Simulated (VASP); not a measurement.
# Os (P6_3/mmc) in VASP: notebook, part 3 of 3

VASP 6.6.1. Earlier steps stand in the parts before.

## Step 4: Single point, PBE (13.77 Å³/atom)

This run uses another cell than the first one, of 13.77 Å³/atom.

Contents of INCAR:

```
  PREC = Accurate
  ENCUT = 520
  EDIFF = 1E-6
  ISMEAR = -1
  SIGMA = 0.1
  LREAL = False
  LASPH = True
  NELM = 100
  ALGO = Normal
  ISIF = 2
  LWAVE = False
  LCHARG = True
  GGA = PE
  LELF = True
  LVHAR = True
  NBANDS = 24
```

Contents of KPOINTS:

```
Automatic mesh
0
Gamma
  15 15 4
```

Contents of POSCAR:

```
Os
1.0
    2.7056212430      0.0000000000      0.0000000000
   -1.3528106215      2.3431367294      0.0000000000
    0.0000000000      0.0000000000      8.6851900952
Os
4
Direct
    1.0000000000      1.0000000000      0.0000000000
    1.0000000000      0.0000000000      0.5000000000
    0.3333333333      0.6666666667      0.2500000000
    0.6666666667      0.3333333333      0.7500000000
```

Potentials or basis: VASP PAW PBE potentials, release 64 (Os).

The run is started by

```bash
$ cat potpaw_PBE.64/Os/POTCAR > POTCAR
$ mpirun -np 1 vasp_std > vasp.out
```

OUTCAR:

```text
PREC = Accurate
   ENCUT = 520
   EDIFF = 1E-6
   ISMEAR = -1
   LREAL = False
   LASPH = True
   NELM = 100
   ISIF = 2
   GGA = PE

 ion  position               nearest neighbor table
   1  0.000  0.000  0.000-   3 2.67   4 2.67   3 2.67   4 2.67   4 2.67   3 2.67
   2  0.000  0.000  0.500-   3 2.67   4 2.67   3 2.67   4 2.67   4 2.67   3 2.67
   3  0.333  0.667  0.250-   1 2.67   2 2.67   1 2.67   2 2.67   1 2.67   2 2.67
   4  0.667  0.333  0.750-   1 2.67   2 2.67   1 2.67   2 2.67   1 2.67   2 2.67

  LATTYP: Found a hexagonal cell.
 ALAT       =     2.7056212430
 C/A-ratio  =     3.2100539267

  Lattice vectors:

 A1 = (   2.7056212430,   0.0000000000,   0.0000000000)
 A2 = (  -1.3528106215,   2.3431367294,   0.0000000000)
 A3 = (   0.0000000000,   0.0000000000,   8.6851900952)

Analysis of symmetry for initial positions (statically):
=====================================================================
 Subroutine PRICEL returns:
 Original cell was already a primitive cell.

 Routine SETGRP: Setting up the symmetry group for a
 hexagonal supercell.

 Subroutine GETGRP returns: Found 24 space group operations
 (whereof 12 operations were pure point group operations)
 out of a pool of 24 trial point group operations.

The static configuration has the point symmetry D_3d.
 The point group associated with its full space group is D_6h.

Analysis of symmetry for dynamics (positions and initial velocities):
=====================================================================
 Subroutine PRICEL returns:
 Original cell was already a primitive cell.

 Routine SETGRP: Setting up the symmetry group for a
 hexagonal supercell.

 Subroutine GETGRP returns: Found 24 space group operations
 (whereof 12 operations were pure point group operations)
 out of a pool of 24 trial point group operations.

The dynamic configuration has the point symmetry D_3d.
 The point group associated with its full space group is D_6h.

 Subroutine INISYM returns: Found 24 space group operations
 (whereof 12 operations are pure point group operations),
 and found     1 'primitive' translations

----------------------------------------------------------------------------------------

                                     Primitive cell

  volume of cell :      55.0610

  direct lattice vectors                    reciprocal lattice vectors
     2.705621243  0.000000000  0.000000000     0.369600883  0.213389169  0.000000000
    -1.352810621  2.343136729  0.000000000     0.000000000  0.426778338  0.000000000
     0.000000000  0.000000000  8.685190095     0.000000000  0.000000000  0.115138528

  length of vectors
     2.705621243  2.705621243  8.685190095     0.426778338  0.426778338  0.115138528

  position of ions in fractional coordinates (direct lattice)
     0.000000000  0.000000000  0.000000000
     0.000000000  0.000000000  0.500000000
     0.333333333  0.666666667  0.250000000
     0.666666667  0.333333333  0.750000000

  ion indices of the primitive-cell ions
   primitive index   ion index
                 1           1
                 2           2
                 3           3
                 4           4

----------------------------------------------------------------------------------------

[... 23 lines left out ...]

 Following reciprocal coordinates:
            Coordinates               Weight
  0.000000  0.000000  0.000000      1.000000
  0.066667 -0.000000  0.000000      6.000000
  0.133333  0.000000  0.000000      6.000000
  0.200000  0.000000  0.000000      6.000000
  0.266667  0.000000  0.000000      6.000000
  0.333333  0.000000  0.000000      6.000000
[... 16 lines left out ...]
  0.333333  0.200000  0.000000     12.000000
  0.400000  0.200000  0.000000      6.000000
 [... further k-points ...]
   k-points           NKPTS =     81   k-points in BZ     NKDIM =     81   number of bands    NBANDS=     24
   number of dos      NEDOS =    301   number of ions     NIONS =      4
   total plane-waves  NPLWV =  28000
   dimension x,y,z NGX =    20 NGY =   20 NGZ =   70
   dimension x,y,z NGXF=    40 NGYF=   40 NGZF=  140
   ions per type =               4
   NGX,Y,Z   is equivalent  to a cutoff of  12.29, 12.29, 13.40 a.u.
   NGXF,Y,Z  is equivalent  to a cutoff of  24.58, 24.58, 26.80 a.u.
 SYSTEM =  unknown system
   PREC   = accura    normal or accurate (medium, high low for compatibility)
   ISTART =      0    job   : 0-new  1-cont  2-samecut
   ICHARG =      2    charge: 1-file 2-atom 10-const
   ISPIN  =      1    spin polarized calculation?
   LNONCOLLINEAR =      F non collinear calculations
   LSORBIT =      F    spin-orbit coupling
   LASPH  =      T    aspherical Exc in radial PAW
   ENCUT  =  520.0 eV  38.22 Ry    6.18 a.u.   5.03  5.03 16.15*2*pi/ulx,y,z
   NELM   =    100;   NELMIN=  2; NELMDL= -5     # of ELM steps
   EDIFF  = 0.1E-05   stopping-criterion for ELM
   LREAL  =      F    real-space projection
   EDIFFG = 0.1E-04   stopping-criterion for IOM
   NSW    =      0    number of steps for IOM
   IBRION =     -1    ionic relax: 0-MD 1-quasi-New 2-CG
   NFREE  =      0    steps in history (QN), initial steepest desc. (CG)
   ISIF   =      2    stress and relaxation
   ISYM   =      2    0-nonsym 1-usesym 2-fastsym
   POTIM  = 0.5000    time-step for ionic-motion
   TEBEG  =    0.0;   TEEND  =   0.0 temperature during run
   PSTRESS=    0.0 pullay stress
   NELECT =      32.0000    total number of electrons
   NUPDOWN=      -1.0000    fix difference up-down
   EMIN   =  10.00;   EMAX   =-10.00  energy-range for DOS
   EFERMI =   0.00;   METHOD = LEGACY
   ISMEAR =    -1;   SIGMA  =   0.10  broadening in eV -4-tet -1-fermi 0-gaus
   EFERMI_NEDOS =   21; number of points for ismear=-14 and -15
   IALGO  =     38    algorithm
   IMIX   =      4    mixing-type and parameters
     AMIX     =   0.40;   BMIX     =  1.00
     AMIX_MAG =   1.60;   BMIX_MAG =  1.00
  volume/ion in A,a.u.               =      13.77        92.89
  Fermi-wavevector in a.u.,A,eV,Ry     =   1.366187  2.581719 25.394827  1.866467
  Thomas-Fermi vector in A             =   2.492350
   LORBIT       =      0    0 simple, 1 ext, 2 COOP (PROOUT), +10 PAW based schemes
   GGA     = PE    functional components
   LHFCALC =     F    Hartree Fock is set to
   AEXX    =    0.0000 exact exchange contribution
   IVDW    =     0    specifies the selected vdW correction
   LEPSILON=     F    determine dielectric tensor
   LRPA    =     F    only Hartree local field effects (RPA)
 non-spin polarized calculation
  energy-cutoff  :      520.00
  volume of cell :       55.06
 maximum number of plane-waves:      1512
 NGX is ok and might be reduce to    20

 number of electron      32.0000003 magnetization

 Free energy of the ion-electron system (eV)
  ---------------------------------------------------
  ext. energy  EPLUGINS =         0.00000000
  ---------------------------------------------------
  free energy    TOTEN  =       -44.53189428 eV

  energy without entropy =      -44.42665067  energy(sigma->0) =      -44.47927247

 E-fermi :   9.7042     XC(G=0): -14.1502

 val. band max:        9.6936507054   @ k =   0.1333   0.0000   0.2500
 cond. band min:       9.7148748182   @ k =   0.2667   0.2667   0.2500
 fundamental gap:      0.0212241127
 Fermi energy:         9.7041634291

 k-point     1 :       0.0000    0.0000    0.0000
  band No.  band energies     occupation
      1      -1.3776      2.00000
      2       1.0193      2.00000
      3       1.0216      2.00000
      4       1.7601      2.00000
      5       5.9447      2.00000
      6       5.9773      2.00000
[... 637 lines left out ...]
     23      16.4463      0.00000
     24      16.6444      0.00000

 [... further k-points ...]

------------------------ aborting loop because EDIFF is reached ----------------------------------------

  FORCE on cell =-STRESS in cart. coord.  units (eV):
  Direction    XX          YY          ZZ          XY          YZ          ZX
  --------------------------------------------------------------------------------------
  -------------------------------------------------------------------------------------
  Total        5.7826057      5.7826057      6.6238270     -0.0000000      0.0000000      0.0000000
  in kB      168.2636098    168.2636098    192.7416646     -0.0000000      0.0000000      0.0000000
  external PRESSURE =     176.4229614 kB  Pullay stress =       0.0000000 kB

 VOLUME and BASIS-vectors are now :
 -----------------------------------------------------------------------------
  energy-cutoff  :      520.00
  volume of cell :       55.06
      direct lattice vectors                 reciprocal lattice vectors
     2.705621243  0.000000000  0.000000000     0.369600883  0.213389169  0.000000000
    -1.352810621  2.343136729  0.000000000     0.000000000  0.426778338  0.000000000
     0.000000000  0.000000000  8.685190095     0.000000000  0.000000000  0.115138528

 POSITION                                       TOTAL-FORCE (eV/Angst)
 -----------------------------------------------------------------------------------
      0.00000      0.00000      0.00000         0.000000      0.000000      0.000000
      0.00000      0.00000      4.34260         0.000000      0.000000      0.000000
     -0.00000      1.56209      2.17130        -0.000000      0.000000     -0.000000
      1.35281      0.78105      6.51389         0.000000     -0.000000      0.000000
 -----------------------------------------------------------------------------------
    total drift:                                0.000000     -0.000000      0.000000

  FREE ENERGIE OF THE ION-ELECTRON SYSTEM (eV)
  ---------------------------------------------------
  free  energy   TOTEN  =       -44.5318942791 eV

  energy  without entropy=      -44.4266506689  energy(sigma->0) =      -44.47927247
```

Run time: 1.8 min. Hardware: 1 thread of AMD EPYC 7R43 (Zen 3), shared host; peak memory 0.19 GiB.

Results:

```yaml
Free_energy: -44.5319 eV
Pressure: 17.6 GPa
Band_gap_on_the_k_mesh: zero (bands 16 and 17 overlap by 3.69 eV)
```

Levels at points of the mesh, in eV from the Fermi level:
```
           k point  band 13  band 14  band 15  band 16  band 17  band 18  band 19  band 20
(0.00, 0.00, 0.00)    -2.70    -2.55    -2.55    -0.87    -0.87    -0.14     0.02     0.02
(0.00, 0.00, 0.50)    -2.92    -2.92    -2.03    -2.03    -0.33    -0.33    -0.33    -0.33
```

Caveat: the cell stands under pressure; spin-orbit coupling is left out, which moves the levels of the heavy elements.

## Step 5: Single point, PBE (14.34 Å³/atom)

This run uses another cell than the first one, of 14.34 Å³/atom.

Contents of INCAR:

```
SYSTEM = Os
  PREC = Accurate
  ENCUT = 520
  EDIFF = 1E-7
  ISMEAR = -1
  SIGMA = 0.1
  LREAL = .False.
  LASPH = .True.
  NELM = 100
  ALGO = Normal
  ISIF = 2
  LWAVE = .False.
  LCHARG = .True.
  GGA = PE
  LELF = .True.
  LVHAR = .True.
  NBANDS = 24
```

Contents of KPOINTS:

```
Automatic mesh
0
Gamma
  15 15 4
  0 0 0
```

Contents of POSCAR:

```
Os
1.0
    2.7426891539      0.0000000000      0.0000000000
   -1.3713445769      2.3752384819      0.0000000000
    0.0000000000      0.0000000000      8.8041800882
Os
4
Direct
    1.0000000000      1.0000000000      0.0000000000
    1.0000000000      0.0000000000      0.5000000000
    0.3333333333      0.6666666667      0.2500000000
    0.6666666667      0.3333333333      0.7500000000
```

The run is started by

```bash
$ cat potpaw_PBE.64/Os/POTCAR > POTCAR
$ mpirun -np 1 vasp_std > vasp.out
```

Wall time 2.3 min (1 thread of AMD EPYC 7R43 (Zen 3), shared host); peak memory 0.19 GiB.

It converged, with:

```
Free energy            : -44.6526 eV
Pressure               : -0.3 GPa
Band gap on the k mesh : zero (bands 16 and 17 overlap by 3.45 eV)
```

Stress tensor (GPa, compression positive):
```
-0.85  0.00  0.00
 0.00 -0.85  0.00
 0.00  0.00  0.70
```

Levels at points of the mesh, in eV from the Fermi level:
```tsv
k point	band 14	band 15	band 16	band 17	band 18	band 19
(0.00, 0.00, 0.00)	-2.40	-2.40	-0.82	-0.82	-0.13	0.02
(0.00, 0.00, 0.50)	-2.75	-1.96	-1.96	-0.32	-0.32	-0.32
```

Caveat: spin-orbit coupling is left out, which moves the levels of the heavy elements.

## Step 6: Summary

```tsv
cell	gap on the mesh (eV)	pressure (GPa)
a = 2.628, b = 2.628, c = 8.437 Å, angles 90.0, 90.0, 120.0°, 4 atoms	none	69.3
a = 2.668, b = 2.668, c = 8.563 Å, angles 90.0, 90.0, 120.0°, 4 atoms	none	40.4
a = 2.706, b = 2.706, c = 8.685 Å, angles 90.0, 90.0, 120.0°, 4 atoms	none	17.6
a = 2.743, b = 2.743, c = 8.804 Å, angles 90.0, 90.0, 120.0°, 4 atoms	none	-0.3
```

Alike in all rows: task single point; level PBE; potentials or basis VASP PAW PBE potentials, release 64 (Os); no spin polarisation; k mesh 15 × 15 × 4; cutoff (eV) 520; smearing fermi-dirac 0.1 eV.

Caveats: spin-orbit coupling is left out, which moves the levels of the heavy elements; the cell stands under pressure (at least some runs).

Total energies depend on the potentials used, so only differences within one code and one set of settings carry meaning.

The gap in the log of VASP goes by the Fermi energy; the results here count the filled bands.